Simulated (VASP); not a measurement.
# WC (P-6m2) in VASP: single point with r2SCAN

Aim: the single point of WC with r2SCAN.

All numbers are computed with VASP 6.6.1; they aren't measurements. Logs are shortened: lines on timing, memory, paths and dates and some standing lists are left out, and cuts for length are marked.

### Step 1. The cell of the first run

It takes space group P-6m2 (No. 187, hexagonal). Conventional cell: a = 2.907 Å, b = 2.907 Å, c = 2.837 Å, α = 90.00°, β = 90.00°, γ = 120.00°. Within 3.0 Å of W (site symmetry -6m2) lie 6 C at 2.20 Å and 8 W at 2.84 to 2.91 Å. Within 3.0 Å of C (site symmetry -6m2) lie 6 W at 2.20 Å and 8 C at 2.84 to 2.91 Å.

### Step 2. Single point, r2SCAN

Input file POSCAR:

```
WC
1.0
    2.9065000000      0.0000000000      0.0000000000
   -1.4532500000      2.5171028400      0.0000000000
    0.0000000000      0.0000000000      2.8366000000
W C
1 1
Direct
    0.0000000000      0.0000000000      0.0000000000
    0.6666666667      0.3333333333      0.5000000000
```

Input file INCAR.step1:

```
SYSTEM = WC
PREC = Accurate ; ENCUT = 660
ISMEAR = -1 ; SIGMA = 0.1
LREAL = .FALSE. ; LASPH = .TRUE.
NELM = 120 ; NBANDS = 16
GGA = PE ; ALGO = Normal
EDIFF = 1E-5 ; LWAVE = .TRUE.
LCHARG = .FALSE. ; GGA_COMPAT = .FALSE.
```

Input file INCAR.step2:

```
SYSTEM = WC
PREC = Accurate ; ENCUT = 660
EDIFF = 1E-6 ; ISMEAR = -1
SIGMA = 0.1 ; LREAL = .FALSE.
LASPH = .TRUE. ; NELM = 120
ALGO = Normal ; ISIF = 2
LWAVE = .FALSE. ; LCHARG = .FALSE.
METAGGA = R2SCAN ; LMIXTAU = .TRUE.
NBANDS = 16 ; ISTART = 1
GGA_COMPAT = .FALSE.
```

Input file KPOINTS:

```
regular mesh
0
G
  12 12 11
  0 0 0
```

Potentials or basis: VASP PAW PBE potentials, release 64 (W_sv, C).

Run with:

```sh
$ cat potpaw_PBE.64/W_sv/POTCAR potpaw_PBE.64/C/POTCAR > POTCAR
$ cp INCAR.step1 INCAR
$ mpirun -np 1 vasp_std > vasp.out
$ cp INCAR.step2 INCAR
$ mpirun -np 1 vasp_std > vasp.out
```

OUTCAR:

```text
SYSTEM = WC
   PREC = Accurate
   ENCUT = 660
   EDIFF = 1E-6
   ISMEAR = -1
   LREAL = .FALSE.
   LASPH = .TRUE.
   NELM = 120
   ISIF = 2
   METAGGA = R2SCAN
   ISTART = 1

 ion  position               nearest neighbor table
   1  0.000  0.000  0.000-   2 2.20   2 2.20   2 2.20   2 2.20   2 2.20   2 2.20
   2  0.667  0.333  0.500-   1 2.20   1 2.20   1 2.20   1 2.20   1 2.20   1 2.20

  LATTYP: Found a hexagonal cell.
 ALAT       =     2.9065000000
 C/A-ratio  =     0.9759504559

  Lattice vectors:

 A1 = (   2.9065000000,   0.0000000000,   0.0000000000)
 A2 = (  -1.4532500000,   2.5171028400,   0.0000000000)
 A3 = (   0.0000000000,   0.0000000000,   2.8366000000)

Analysis of symmetry for initial positions (statically):
=====================================================================
 Subroutine PRICEL returns:
 Original cell was already a primitive cell.

 Routine SETGRP: Setting up the symmetry group for a
 hexagonal supercell.

 Subroutine GETGRP returns: Found 12 space group operations
 (whereof 12 operations were pure point group operations)
 out of a pool of 24 trial point group operations.

The static configuration has the point symmetry D_3h.

Analysis of symmetry for dynamics (positions and initial velocities):
=====================================================================
 Subroutine PRICEL returns:
 Original cell was already a primitive cell.

 Routine SETGRP: Setting up the symmetry group for a
 hexagonal supercell.

 Subroutine GETGRP returns: Found 12 space group operations
 (whereof 12 operations were pure point group operations)
 out of a pool of 24 trial point group operations.

The dynamic configuration has the point symmetry D_3h.

 Subroutine INISYM returns: Found 12 space group operations
 (whereof 12 operations are pure point group operations),
 and found     1 'primitive' translations

----------------------------------------------------------------------------------------

                                     Primitive cell

  volume of cell :      20.7525

  direct lattice vectors                    reciprocal lattice vectors
     2.906500000  0.000000000  0.000000000     0.344056425  0.198641069  0.000000000
    -1.453250000  2.517102840  0.000000000     0.000000000  0.397282139  0.000000000
     0.000000000  0.000000000  2.836600000     0.000000000  0.000000000  0.352534725

  length of vectors
     2.906500000  2.906500003  2.836600000     0.397282139  0.397282139  0.352534725

  position of ions in fractional coordinates (direct lattice)
     0.000000000  0.000000000  0.000000000
     0.666666667  0.333333333  0.500000000

  ion indices of the primitive-cell ions
   primitive index   ion index
                 1           1
                 2           2

----------------------------------------------------------------------------------------

 KPOINTS: regular mesh

Automatic generation of k-mesh.
 Grid dimensions read from file:
 generate k-points for:   12   12   11

 Generating k-lattice:

  Cartesian coordinates                     Fractional coordinates (reciprocal lattice)
     0.028671369  0.016553422  0.000000000     0.083333333  0.000000000  0.000000000
     0.000000000  0.033106845  0.000000000     0.000000000  0.083333333  0.000000000
     0.000000000  0.000000000  0.032048611     0.000000000  0.000000000  0.090909091

  Length of vectors
     0.033106845  0.033106845  0.032048611

  Shift w.r.t. Gamma in fractional coordinates (k-lattice)
     0.000000000  0.000000000  0.000000000

 Subroutine IBZKPT returns following result:
 ===========================================

 Found    114 irreducible k-points:

 Following reciprocal coordinates:
            Coordinates               Weight
  0.000000  0.000000  0.000000      1.000000
  0.083333  0.000000  0.000000      6.000000
  0.166667  0.000000  0.000000      6.000000
  0.250000  0.000000  0.000000      6.000000
  0.333333  0.000000  0.000000      6.000000
  0.416667  0.000000  0.000000      6.000000
[... 16 lines left out ...]
  0.250000  0.000000  0.090909     12.000000
  0.333333  0.000000  0.090909     12.000000
 [... further k-points ...]
   k-points           NKPTS =    114   k-points in BZ     NKDIM =    114   number of bands    NBANDS=     16
   number of dos      NEDOS =    301   number of ions     NIONS =      2
   total plane-waves  NPLWV =  13824
   dimension x,y,z NGX =    24 NGY =   24 NGZ =   24
   dimension x,y,z NGXF=    48 NGYF=   48 NGZF=   48
   ions per type =               1   1
   NGX,Y,Z   is equivalent  to a cutoff of  13.73, 13.73, 14.07 a.u.
   NGXF,Y,Z  is equivalent  to a cutoff of  27.46, 27.46, 28.13 a.u.
 SYSTEM =  WC
   PREC   = accura    normal or accurate (medium, high low for compatibility)
   ISTART =      1    job   : 0-new  1-cont  2-samecut
   ICHARG =      0    charge: 1-file 2-atom 10-const
   ISPIN  =      1    spin polarized calculation?
   LNONCOLLINEAR =      F non collinear calculations
   LSORBIT =      F    spin-orbit coupling
   LASPH  =      T    aspherical Exc in radial PAW
   ENCUT  =  660.0 eV  48.51 Ry    6.96 a.u.   6.09  6.09  5.94*2*pi/ulx,y,z
   NELM   =    120;   NELMIN=  2; NELMDL=  0     # of ELM steps
   EDIFF  = 0.1E-05   stopping-criterion for ELM
   LREAL  =      F    real-space projection
   EDIFFG = 0.1E-04   stopping-criterion for IOM
   NSW    =      0    number of steps for IOM
   IBRION =     -1    ionic relax: 0-MD 1-quasi-New 2-CG
   NFREE  =      0    steps in history (QN), initial steepest desc. (CG)
   ISIF   =      2    stress and relaxation
   ISYM   =      2    0-nonsym 1-usesym 2-fastsym
   POTIM  = 0.5000    time-step for ionic-motion
   TEBEG  =    0.0;   TEEND  =   0.0 temperature during run
   PSTRESS=    0.0 pullay stress
   NELECT =      18.0000    total number of electrons
   NUPDOWN=      -1.0000    fix difference up-down
   EMIN   =  10.00;   EMAX   =-10.00  energy-range for DOS
   EFERMI =   0.00;   METHOD = LEGACY
   ISMEAR =    -1;   SIGMA  =   0.10  broadening in eV -4-tet -1-fermi 0-gaus
   EFERMI_NEDOS =   21; number of points for ismear=-14 and -15
   IALGO  =     38    algorithm
   IMIX   =      4    mixing-type and parameters
     AMIX     =   0.40;   BMIX     =  1.00
     AMIX_MAG =   1.60;   BMIX_MAG =  1.00
  volume/ion in A,a.u.               =      10.38        70.02
  Fermi-wavevector in a.u.,A,eV,Ry     =   1.561262  2.950358 33.164744  2.437540
  Thomas-Fermi vector in A             =   2.664353
   LORBIT       =      0    0 simple, 1 ext, 2 COOP (PROOUT), +10 PAW based schemes
   METAGGA = R2SCAN    functional components
   LHFCALC =     F    Hartree Fock is set to
   AEXX    =    0.0000 exact exchange contribution
   IVDW    =     0    specifies the selected vdW correction
   LEPSILON=     F    determine dielectric tensor
   LRPA    =     F    only Hartree local field effects (RPA)
 non-spin polarized calculation
  energy-cutoff  :      660.00
  volume of cell :       20.75
 maximum number of plane-waves:       822
   NGX = 13   NGY = 13   NGZ = 11

 number of electron      18.0000000 magnetization

 Free energy of the ion-electron system (eV)
  ---------------------------------------------------
  ext. energy  EPLUGINS =         0.00000000
  ---------------------------------------------------
  free energy    TOTEN  =       -61.62128321 eV

  energy without entropy =      -61.61444768  energy(sigma->0) =      -61.61786545

 E-fermi :  10.9797     XC(G=0): -14.9695

 val. band max:       10.8388396547   @ k =   0.5000   0.0000   0.3636
 cond. band min:      11.0427142471   @ k =   0.0000   0.0000   0.0909
 fundamental gap:      0.2038745924
 Fermi energy:        10.9797385081

 k-point     1 :       0.0000    0.0000    0.0000
  band No.  band energies     occupation
      1     -64.9826      2.00000
      2     -28.2900      2.00000
      3     -28.1819      2.00000
      4     -28.1819      2.00000
      5      -4.2791      2.00000
      6       6.4714      2.00000
[... 8 lines left out ...]
     15      26.2239      0.00000
     16      28.5548      0.00000

 k-point     2 :       0.0833    0.0000    0.0000
  band No.  band energies     occupation
      1     -64.9782      2.00000
      2     -28.2821      2.00000
      3     -28.2431      2.00000
      4     -28.1956      2.00000
      5      -4.0917      2.00000
      6       6.5267      2.00000
[... 8 lines left out ...]
     15      25.8434      0.00000
     16      28.9600      0.00000

 k-point     3 :       0.1667    0.0000    0.0000
  band No.  band energies     occupation
      1     -64.9663      2.00000
      2     -28.4076      2.00000
      3     -28.2606      2.00000
      4     -28.2330      2.00000
      5      -3.5627      2.00000
      6       6.0915      2.00000
[... 8 lines left out ...]
     15      25.5174      0.00000
     16      30.0725      0.00000

 k-point     4 :       0.2500    0.0000    0.0000
  band No.  band energies     occupation
      1     -64.9499      2.00000
      2     -28.6263      2.00000
      3     -28.2837      2.00000
      4     -28.2310      2.00000
      5      -2.7869      2.00000
      6       5.2128      2.00000
[... 8 lines left out ...]
     15      25.9180      0.00000
     16      30.2303      0.00000
[... 324 lines left out ...]
 k-point    22 :       0.1667    0.0000    0.0909
  band No.  band energies     occupation
      1     -64.9627      2.00000
      2     -28.4019      2.00000
      3     -28.3238      2.00000
      4     -28.2271      2.00000
      5      -3.3768      2.00000
      6       6.1813      2.00000
[... 8 lines left out ...]
     15      25.3985      0.00000
     16      29.9407      0.00000

 k-point    23 :       0.2500    0.0000    0.0909
  band No.  band energies     occupation
      1     -64.9463      2.00000
      2     -28.6188      2.00000
      3     -28.2935      2.00000
      4     -28.2775      2.00000
      5      -2.6324      2.00000
      6       5.2882      2.00000
[... 8 lines left out ...]
     15      25.5588      0.00000
     16      29.6081      0.00000

 k-point    24 :       0.3333    0.0000    0.0909
  band No.  band energies     occupation
      1     -64.9300      2.00000
      2     -28.8301      2.00000
      3     -28.3274      2.00000
      4     -28.2624      2.00000
      5      -1.8041      2.00000
      6       4.4424      2.00000
[... 8 lines left out ...]
     15      26.2259      0.00000
     16      28.5864      0.00000

 [... further k-points ...]

------------------------ aborting loop because EDIFF is reached ----------------------------------------

  FORCE on cell =-STRESS in cart. coord.  units (eV):
  Direction    XX          YY          ZZ          XY          YZ          ZX
  --------------------------------------------------------------------------------------
  -------------------------------------------------------------------------------------
  Total        0.4725477      0.4725477      0.3082030      0.0000000      0.0000000      0.0000000
  in kB       36.4826927     36.4826928     23.7945839      0.0000000      0.0000000      0.0000000
  external PRESSURE =      32.2533231 kB  Pullay stress =       0.0000000 kB

 VOLUME and BASIS-vectors are now :
 -----------------------------------------------------------------------------
  energy-cutoff  :      660.00
  volume of cell :       20.75
      direct lattice vectors                 reciprocal lattice vectors
     2.906500000  0.000000000  0.000000000     0.344056425  0.198641069  0.000000000
    -1.453250000  2.517102840  0.000000000     0.000000000  0.397282139  0.000000000
     0.000000000  0.000000000  2.836600000     0.000000000  0.000000000  0.352534725

 POSITION                                       TOTAL-FORCE (eV/Angst)
 -----------------------------------------------------------------------------------
      0.00000      0.00000      0.00000        -0.000000      0.000000      0.000000
      1.45325      0.83903      1.41830         0.000000      0.000000      0.000000
 -----------------------------------------------------------------------------------
    total drift:                                0.000000      0.000000      0.000000

  FREE ENERGIE OF THE ION-ELECTRON SYSTEM (eV)
  ---------------------------------------------------
  free  energy   TOTEN  =       -61.6212832138 eV

  energy  without entropy=      -61.6144476833  energy(sigma->0) =      -61.61786545
```

It took 91 s on 1 thread of Intel Xeon (Emerald Rapids), shared host; peak memory 0.19 GiB.

What came out:

| Item | Value |
| --- | --- |
| Free energy | -61.6213 eV |
| Pressure | 3.2 GPa |
| Band gap on the k mesh | zero (bands 9 and 10 overlap by 1.28 eV) |

Caveat: the cell stands under pressure; the PAW data sets were made with another functional, which shifts forces and pressure a little; spin-orbit coupling is left out, which moves the levels of the heavy elements.

The gap in the log of VASP goes by the Fermi energy; the results here count the filled bands.